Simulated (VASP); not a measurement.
Here is a VASP 6.6.1 calculation.

Contents of INCAR:

```
  PREC = Accurate
  ENCUT = 500
  EDIFF = 1E-6
  ISMEAR = -1
  SIGMA = 0.15
  LREAL = False
  LASPH = True
  NELM = 120
  ALGO = Normal
  ISIF = 2
  LWAVE = False
  LCHARG = False
  GGA = PS
  NBANDS = 13
  GGA_COMPAT = False
```

KPOINTS

```
regular mesh
0
Gamma
  16 16 16
```

File POSCAR:

```
Pb
1.0
    0.0000000000      2.4674042415      2.4674042415
    2.4674042415      0.0000000000      2.4674042415
    2.4674042415      2.4674042415      0.0000000000
Pb
1
Direct
    0.0000000000      0.0000000000      0.0000000000
```

Potentials or basis: VASP PAW PBE potentials, release 64 (Pb_d).

The run is started by

```sh
$ cat potpaw_PBE.64/Pb_d/POTCAR > POTCAR
$ mpirun -np 1 vasp_std > vasp.out
```

Task: Estimate the pressure.

Result: -0.1 GPa.

Task: Predict the band gap on the k mesh.

Result: Zero (bands 7 and 8 overlap by 9.21 eV).

Caveat: the PAW data sets were made with another functional, which shifts forces and pressure a little; spin-orbit coupling is left out, which moves the levels of the heavy elements.

The PBEsol single point behind this took 35 s of wall time on one MPI rank of Intel Xeon 8481C. The host was shared with other jobs.
